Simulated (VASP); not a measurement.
# MgO (Fm-3m) in VASP: single point with PBEsol

Aim: the single point of MgO with PBEsol.

All numbers are computed with VASP 6.6.1; they aren't measurements. Logs are shortened: lines on timing, memory, paths and dates and some standing lists are left out, and cuts for length are marked.

**The experiment to reproduce.**

From “Electronic structure of alkaline earth and post-transition metal oxides”, 2009, arxiv:0908.1581, for a bulk crystal of MgO: band gap 7.83 eV.

The runs below are set against these values where they give the same quantity.

## (1) The cell of the first run

Symmetry: Fm-3m, No. 225, cubic system. Conventional cell: a = 4.209 Å, b = 4.209 Å, c = 4.209 Å, α = 90.00°, β = 90.00°, γ = 90.00°. Mg (site symmetry m-3m) has 6 O at 2.10 Å within 2.8 Å. Within 2.8 Å of O (site symmetry m-3m) lie 6 Mg at 2.10 Å.

## (2) Single point, PBEsol

Contents of INCAR:

```
SYSTEM = MgO
ALGO = Normal ; EDIFF = 1E-6
ENCUT = 600 ; GGA = PS
GGA_COMPAT = .FALSE. ; ISIF = 2
ISMEAR = 0 ; LASPH = .TRUE.
LCHARG = .FALSE. ; LREAL = .FALSE.
LWAVE = .FALSE. ; NBANDS = 11
NELM = 120 ; PREC = Accurate
SIGMA = 0.02
```

Contents of KPOINTS:

```
k-points
0
G
  10 10 10
  0 0 0
```

Contents of POSCAR:

```
MgO
1.0
    0.0000000000      2.1043625835      2.1043625835
    2.1043625835      0.0000000000      2.1043625835
    2.1043625835      2.1043625835      0.0000000000
Mg O
1 1
Direct
    0.0000000000      0.0000000000      0.0000000000
    0.5000000000      0.5000000000      0.5000000000
```

Potentials or basis: VASP PAW PBE potentials, release 64 (Mg, O).

The run is started by

```
$ cat potpaw_PBE.64/Mg/POTCAR potpaw_PBE.64/O/POTCAR > POTCAR
$ mpirun -np 1 vasp_std > vasp.out
```

OUTCAR:

```text
SYSTEM = MgO
   EDIFF = 1E-6
   ENCUT = 600
   GGA = PS
   ISIF = 2
   ISMEAR = 0
   LASPH = .TRUE.
   LREAL = .FALSE.
   NELM = 120
   PREC = Accurate

 ion  position               nearest neighbor table
   1  0.000  0.000  0.000-   2 2.10   2 2.10   2 2.10   2 2.10   2 2.10   2 2.10
   2  0.500  0.500  0.500-   1 2.10   1 2.10   1 2.10   1 2.10   1 2.10   1 2.10

  LATTYP: Found a face centered cubic cell.
 ALAT       =     4.2087251670

  Lattice vectors:

 A1 = (   0.0000000000,   2.1043625835,   2.1043625835)
 A2 = (   2.1043625835,   0.0000000000,   2.1043625835)
 A3 = (   2.1043625835,   2.1043625835,   0.0000000000)

Analysis of symmetry for initial positions (statically):
=====================================================================
 Subroutine PRICEL returns:
 Original cell was already a primitive cell.

 Routine SETGRP: Setting up the symmetry group for a
 face centered cubic supercell.

 Subroutine GETGRP returns: Found 48 space group operations
 (whereof 48 operations were pure point group operations)
 out of a pool of 48 trial point group operations.

The static configuration has the point symmetry O_h .

Analysis of symmetry for dynamics (positions and initial velocities):
=====================================================================
 Subroutine PRICEL returns:
 Original cell was already a primitive cell.

 Routine SETGRP: Setting up the symmetry group for a
 face centered cubic supercell.

 Subroutine GETGRP returns: Found 48 space group operations
 (whereof 48 operations were pure point group operations)
 out of a pool of 48 trial point group operations.

The dynamic configuration has the point symmetry O_h .

 Subroutine INISYM returns: Found 48 space group operations
 (whereof 48 operations are pure point group operations),
 and found     1 'primitive' translations

----------------------------------------------------------------------------------------

                                     Primitive cell

  volume of cell :      18.6377

  direct lattice vectors                    reciprocal lattice vectors
     0.000000000  2.104362583  2.104362583    -0.237601640  0.237601640  0.237601640
     2.104362583  0.000000000  2.104362583     0.237601640 -0.237601640  0.237601640
     2.104362583  2.104362583  0.000000000     0.237601640  0.237601640 -0.237601640

  length of vectors
     2.976018106  2.976018106  2.976018106     0.411538112  0.411538112  0.411538112

  position of ions in fractional coordinates (direct lattice)
     0.000000000  0.000000000  0.000000000
     0.500000000  0.500000000  0.500000000

  ion indices of the primitive-cell ions
   primitive index   ion index
                 1           1
                 2           2

----------------------------------------------------------------------------------------

 KPOINTS: k-points

Automatic generation of k-mesh.
 Grid dimensions read from file:
 generate k-points for:   10   10   10

 Generating k-lattice:

  Cartesian coordinates                     Fractional coordinates (reciprocal lattice)
    -0.023760164  0.023760164  0.023760164     0.100000000  0.000000000  0.000000000
     0.023760164 -0.023760164  0.023760164     0.000000000  0.100000000  0.000000000
     0.023760164  0.023760164 -0.023760164     0.000000000  0.000000000  0.100000000

  Length of vectors
     0.041153811  0.041153811  0.041153811

  Shift w.r.t. Gamma in fractional coordinates (k-lattice)
     0.000000000  0.000000000  0.000000000

 Subroutine IBZKPT returns following result:
 ===========================================

 Found     47 irreducible k-points:

 Following reciprocal coordinates:
            Coordinates               Weight
  0.000000  0.000000  0.000000      1.000000
  0.100000  0.000000  0.000000      8.000000
  0.200000  0.000000  0.000000      8.000000
  0.300000  0.000000  0.000000      8.000000
  0.400000  0.000000  0.000000      8.000000
  0.500000  0.000000  0.000000      4.000000
[... 16 lines left out ...]
  0.300000  0.300000  0.000000      6.000000
  0.400000  0.300000  0.000000     24.000000
 [... further k-points ...]
   k-points           NKPTS =     47   k-points in BZ     NKDIM =     47   number of bands    NBANDS=     11
   number of dos      NEDOS =    301   number of ions     NIONS =      2
   total plane-waves  NPLWV =  13824
   dimension x,y,z NGX =    24 NGY =   24 NGZ =   24
   dimension x,y,z NGXF=    48 NGYF=   48 NGZF=   48
   ions per type =               1   1
   NGX,Y,Z   is equivalent  to a cutoff of  13.41, 13.41, 13.41 a.u.
   NGXF,Y,Z  is equivalent  to a cutoff of  26.81, 26.81, 26.81 a.u.
 SYSTEM =  MgO
   PREC   = accura    normal or accurate (medium, high low for compatibility)
   ISTART =      0    job   : 0-new  1-cont  2-samecut
   ICHARG =      2    charge: 1-file 2-atom 10-const
   ISPIN  =      1    spin polarized calculation?
   LNONCOLLINEAR =      F non collinear calculations
   LSORBIT =      F    spin-orbit coupling
   LASPH  =      T    aspherical Exc in radial PAW
   ENCUT  =  600.0 eV  44.10 Ry    6.64 a.u.   5.94  5.94  5.94*2*pi/ulx,y,z
   NELM   =    120;   NELMIN=  2; NELMDL= -5     # of ELM steps
   EDIFF  = 0.1E-05   stopping-criterion for ELM
   LREAL  =      F    real-space projection
   EDIFFG = 0.1E-04   stopping-criterion for IOM
   NSW    =      0    number of steps for IOM
   IBRION =     -1    ionic relax: 0-MD 1-quasi-New 2-CG
   NFREE  =      0    steps in history (QN), initial steepest desc. (CG)
   ISIF   =      2    stress and relaxation
   ISYM   =      2    0-nonsym 1-usesym 2-fastsym
   POTIM  = 0.5000    time-step for ionic-motion
   TEBEG  =    0.0;   TEEND  =   0.0 temperature during run
   PSTRESS=    0.0 pullay stress
   NELECT =       8.0000    total number of electrons
   NUPDOWN=      -1.0000    fix difference up-down
   EMIN   =  10.00;   EMAX   =-10.00  energy-range for DOS
   EFERMI =   0.00;   METHOD = LEGACY
   ISMEAR =     0;   SIGMA  =   0.02  broadening in eV -4-tet -1-fermi 0-gaus
   EFERMI_NEDOS =   21; number of points for ismear=-14 and -15
   IALGO  =     38    algorithm
   IMIX   =      4    mixing-type and parameters
     AMIX     =   0.40;   BMIX     =  1.00
     AMIX_MAG =   1.60;   BMIX_MAG =  1.00
  volume/ion in A,a.u.               =       9.32        62.89
  Fermi-wavevector in a.u.,A,eV,Ry     =   1.234926  2.333672 20.749458  1.525042
  Thomas-Fermi vector in A             =   2.369596
   LORBIT       =      0    0 simple, 1 ext, 2 COOP (PROOUT), +10 PAW based schemes
   GGA     = PS    functional components
   LHFCALC =     F    Hartree Fock is set to
   AEXX    =    0.0000 exact exchange contribution
   IVDW    =     0    specifies the selected vdW correction
   LEPSILON=     F    determine dielectric tensor
   LRPA    =     F    only Hartree local field effects (RPA)
 non-spin polarized calculation
 Gauss-broadening in eV      SIGMA  =   0.02
  energy-cutoff  :      600.00
  volume of cell :       18.64
 maximum number of plane-waves:       636
   NGX = 11   NGY = 11   NGZ = 11

 number of electron       8.0000005 magnetization

 Free energy of the ion-electron system (eV)
  ---------------------------------------------------
  ext. energy  EPLUGINS =         0.00000000
  ---------------------------------------------------
  free energy    TOTEN  =       -12.51542388 eV

  energy without entropy =      -12.51542388  energy(sigma->0) =      -12.51542388

 E-fermi :   3.1890     XC(G=0): -11.3215

 val. band max:        3.0833972877   @ k =   0.0000   0.0000   0.0000
 cond. band min:       7.7419554398   @ k =   0.0000   0.0000   0.0000
 fundamental gap:      4.6585581522
 Fermi energy:         3.1890099410

 k-point     1 :       0.0000    0.0000    0.0000
  band No.  band energies     occupation
      1     -14.1340      2.00000
      2       3.0834      2.00000
      3       3.0834      2.00000
      4       3.0834      2.00000
      5       7.7420      0.00000
      6      18.7307      0.00000
      7      18.7307      0.00000
      8      18.7307      0.00000
      9      22.5790      0.00000
     10      24.4658      0.00000
     11      24.4658      0.00000

 k-point     2 :       0.1000    0.0000    0.0000
  band No.  band energies     occupation
      1     -14.0260      2.00000
      2       2.4195      2.00000
      3       3.0144      2.00000
      4       3.0144      2.00000
      5       8.3759      0.00000
      6      17.4683      0.00000
      7      18.9731      0.00000
      8      18.9731      0.00000
      9      23.7446      0.00000
     10      23.7446      0.00000
     11      24.2636      0.00000

 k-point     3 :       0.2000    0.0000    0.0000
  band No.  band energies     occupation
      1     -13.7283      2.00000
      2       1.0791      2.00000
      3       2.8397      2.00000
      4       2.8397      2.00000
      5       9.5684      0.00000
      6      15.9622      0.00000
      7      19.4672      0.00000
      8      19.4672      0.00000
      9      23.0502      0.00000
     10      23.0502      0.00000
     11      25.2435      0.00000

 k-point     4 :       0.3000    0.0000    0.0000
  band No.  band energies     occupation
      1     -13.3254      2.00000
      2      -0.2617      2.00000
      3       2.6348      2.00000
      4       2.6348      2.00000
      5      10.4791      0.00000
      6      15.3066      0.00000
      7      19.6015      0.00000
      8      19.6015      0.00000
      9      23.4812      0.00000
     10      23.4812      0.00000
     11      24.6476      0.00000

 k-point     5 :       0.4000    0.0000    0.0000
  band No.  band energies     occupation
      1     -12.9632      2.00000
      2      -1.2432      2.00000
      3       2.4765      2.00000
      4       2.4765      2.00000
      5      10.8054      0.00000
      6      15.4324      0.00000
      7      19.3969      0.00000
      8      19.3969      0.00000
      9      24.0887      0.00000
     10      24.7238      0.00000
     11      24.7238      0.00000
[... 211 lines left out ...]
 k-point    21 :      -0.3000    0.2000    0.0000
  band No.  band energies     occupation
      1     -12.8828      2.00000
      2      -0.6451      2.00000
      3       1.2403      2.00000
      4       2.4181      2.00000
      5      12.2533      0.00000
      6      14.8869      0.00000
      7      17.1948      0.00000
      8      20.3198      0.00000
      9      23.2170      0.00000
     10      24.0435      0.00000
     11      28.0676      0.00000

 k-point    22 :      -0.2000    0.2000    0.0000
  band No.  band energies     occupation
      1     -13.2057      2.00000
      2      -0.0610      2.00000
      3       1.7192      2.00000
      4       2.6309      2.00000
      5      11.4551      0.00000
      6      14.8347      0.00000
      7      18.1057      0.00000
      8      20.7833      0.00000
      9      21.4135      0.00000
     10      24.3222      0.00000
     11      27.8213      0.00000

 k-point    23 :       0.3000    0.3000    0.0000
  band No.  band energies     occupation
      1     -13.1178      2.00000
      2      -0.1190      2.00000
      3       2.1305      2.00000
      4       2.1305      2.00000
      5      11.8761      0.00000
      6      13.3262      0.00000
      7      17.4182      0.00000
      8      20.9098      0.00000
      9      20.9098      0.00000
     10      27.1348      0.00000
     11      30.4220      0.00000

 k-point    24 :       0.4000    0.3000    0.0000
  band No.  band energies     occupation
      1     -12.8630      2.00000
      2      -0.5515      2.00000
      3       1.7568      2.00000
      4       1.9811      2.00000
      5      12.5716      0.00000
      6      13.1002      0.00000
      7      16.5890      0.00000
      8      21.1595      0.00000
      9      21.3643      0.00000
     10      27.8760      0.00000
     11      30.0228      0.00000

 [... further k-points ...]

------------------------ aborting loop because EDIFF is reached ----------------------------------------

  FORCE on cell =-STRESS in cart. coord.  units (eV):
  Direction    XX          YY          ZZ          XY          YZ          ZX
  --------------------------------------------------------------------------------------
  -------------------------------------------------------------------------------------
  Total       -0.0131277     -0.0131277     -0.0131277      0.0000000      0.0000000      0.0000000
  in kB       -1.1285147     -1.1285147     -1.1285147      0.0000000      0.0000000      0.0000000
  external PRESSURE =      -1.1285147 kB  Pullay stress =       0.0000000 kB

 VOLUME and BASIS-vectors are now :
 -----------------------------------------------------------------------------
  energy-cutoff  :      600.00
  volume of cell :       18.64
      direct lattice vectors                 reciprocal lattice vectors
     0.000000000  2.104362583  2.104362583    -0.237601640  0.237601640  0.237601640
     2.104362583  0.000000000  2.104362583     0.237601640 -0.237601640  0.237601640
     2.104362583  2.104362583  0.000000000     0.237601640  0.237601640 -0.237601640

 POSITION                                       TOTAL-FORCE (eV/Angst)
 -----------------------------------------------------------------------------------
      0.00000      0.00000      0.00000        -0.000000     -0.000000     -0.000000
      2.10436      2.10436      2.10436         0.000000      0.000000      0.000000
 -----------------------------------------------------------------------------------
    total drift:                               -0.000000     -0.000000      0.000000

  FREE ENERGIE OF THE ION-ELECTRON SYSTEM (eV)
  ---------------------------------------------------
  free  energy   TOTEN  =       -12.5154238772 eV

  energy  without entropy=      -12.5154238772  energy(sigma->0) =      -12.51542388
```

It took 16 s on 1 thread of Intel Xeon (Emerald Rapids), shared host; peak memory 0.14 GiB.

What came out:

```yaml
Free_energy: -12.5154 eV
Pressure: -0.1 GPa
Band_gap_on_the_k_mesh: 4.66 eV
```

Caveat: the PAW data sets were made with another functional, which shifts forces and pressure a little.

## (3) Comparison with measurements

Step 2. Against the measured gap of MgO, 7.83 eV (quoted in “Electronic structure of alkaline earth and post-transition metal oxides”, 2009, arxiv:0908.1581), the calculated 4.66 eV is off by -3.17 eV. The value is that of PBEsol, without temperature or zero-point motion. Semilocal functionals fall short of measured gaps as a rule.
